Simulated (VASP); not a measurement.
Write the native input for VASP 6.6.1 that does the following.

```
Task                   : single point
Functional             : PBEsol
Potentials or basis    : VASP PAW PBE potentials, release 64 (Al, N)
Cutoff                 : 520 eV
k mesh                 : 12 × 12 × 1
Occupations            : gaussian, width 0.1 eV
Spin                   : no spin polarisation
Dipole correction      : yes
Further INCAR settings : ALGO = Normal; EDIFF = 1e-06; NBANDS = 27
```

The structure of Al9N lies in POSCAR:

```
Al9N
1.0
    2.8360890834      0.0000000000      0.0000000000
   -1.4180445417      2.4561251936      0.0000000000
    0.0000000000      0.0000000000     34.1378324787
Al N
9 1
Direct
    0.3333333333      0.6666666666      0.1171720554
    0.0000000000      0.0000000000      0.1854391565
    0.6666666667      0.3333333334      0.2537062577
    0.0000000000      0.0000000000      0.3219733588
    0.3333333333      0.6666666666      0.3896661213
    0.0000000000      0.0000000000      0.4573304602
    0.6666666667      0.3333333334      0.5260691494
    0.0000000000      0.0000000000      0.5941774940
    0.3333333333      0.6666666666      0.6631303406
    0.6666666667      0.8333333333      0.7089468616
```

These files were run (other wordings do the same):

INCAR

```
PREC = Accurate
ENCUT = 520
EDIFF = 1E-6
ISMEAR = 0
SIGMA = 0.1
LREAL = False
LASPH = True
NELM = 100
ALGO = Normal
ISIF = 2
LWAVE = False
LCHARG = False
LDIPOL = True
IDIPOL = 3
DIPOL = 0.5 0.5 0.422
GGA = PS
NBANDS = 27
```

KPOINTS

```
Automatic mesh
0
Gamma
  12 12 1
```

Potentials or basis: VASP PAW PBE potentials, release 64 (Al, N).

Command:

```bash
$ cat potpaw_PBE.64/Al/POTCAR potpaw_PBE.64/N/POTCAR > POTCAR
$ mpirun -np 1 vasp_std > vasp.out
```

Results of the run:

The largest force is 1.891 eV/Å and the band gap on the k mesh is zero (bands 16 and 17 overlap by 2.82 eV).

Caveat: the PAW data sets were made with another functional, which shifts forces and pressure a little.

Run time: 13 min on 1 thread of Intel(R) Xeon(R) Platinum 8259CL CPU @ 2.50GHz (Skylake/Cascade Lake), on a shared host, peak memory 0.51 GiB.
